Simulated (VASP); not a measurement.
Set up this calculation in VASP 6.6.1, as the native input.

```yaml
Task: single point
Functional: PBEsol
Potentials_or_basis: VASP PAW PBE potentials, release 64 (Fr_sv, Cl)
Cutoff: 520 eV
k_mesh: 6 × 6 × 6
Occupations: gaussian, width 0.05 eV
Spin: no spin polarisation
Dipole_correction: no
k_mesh_for_the_DOS: 9 × 9 × 9
Occupations_for_the_DOS: tetrahedron
Further_INCAR_settings: ALGO = Fast; EDIFF = 1e-06; NBANDS = 15
```

The system is FrCl.

```
Fr Cl
1.0
     0.00000    3.90647    3.90647
     3.90647    0.00000    3.90647
     3.90647    3.90647    0.00000
Fr Cl
1 1
Direct
  0.00000 0.00000 0.00000
  0.25000 0.25000 0.25000
```

The input as run:

POSCAR

```
FrCl
1.0
    0.0000000000      3.9064706006      3.9064706006
    3.9064706006      0.0000000000      3.9064706006
    3.9064706006      3.9064706006      0.0000000000
Fr Cl
1 1
Direct
    0.0000000000      0.0000000000      0.0000000000
    0.2500000000      0.2500000000      0.2500000000
```

INCAR.step1

```
PREC = Accurate
ENCUT = 520
EDIFF = 1E-6
ISMEAR = 0
SIGMA = 0.05
LREAL = False
LASPH = True
NELM = 100
ALGO = Fast
ISIF = 2
LWAVE = False
LCHARG = True
GGA = PS
NBANDS = 15
```

KPOINTS.step1

```
regular mesh
0
Gamma
  6 6 6
```

INCAR.step2

```
PREC = Accurate
ENCUT = 520
EDIFF = 1E-6
ISMEAR = -5
SIGMA = 0.05
LREAL = False
LASPH = True
NELM = 100
ALGO = Fast
ISIF = 2
LWAVE = False
LCHARG = False
GGA = PS
LORBIT = 11
NBANDS = 15
NEDOS = 1001
ICHARG = 11
```

KPOINTS.step2

```
regular mesh
0
Gamma
  9 9 9
```

Potentials or basis: VASP PAW PBE potentials, release 64 (Fr_sv, Cl).

Command:

```bash
$ cat potpaw_PBE.64/Fr_sv/POTCAR potpaw_PBE.64/Cl/POTCAR > POTCAR
$ cp INCAR.step1 INCAR
$ cp KPOINTS.step1 KPOINTS
$ mpirun -np 1 vasp_std > vasp.out
$ cp INCAR.step2 INCAR
$ cp KPOINTS.step2 KPOINTS
$ mpirun -np 1 vasp_std > vasp.out
```

It gave:

- Valence electrons inside the program's atomic spheres: Fr 7.15; Cl 5.11

Wall time 2.3 min on 1 thread of Intel(R) Xeon(R) Platinum 8375C CPU @ 2.90GHz (Ice Lake) (shared host), peak memory 0.29 GiB.
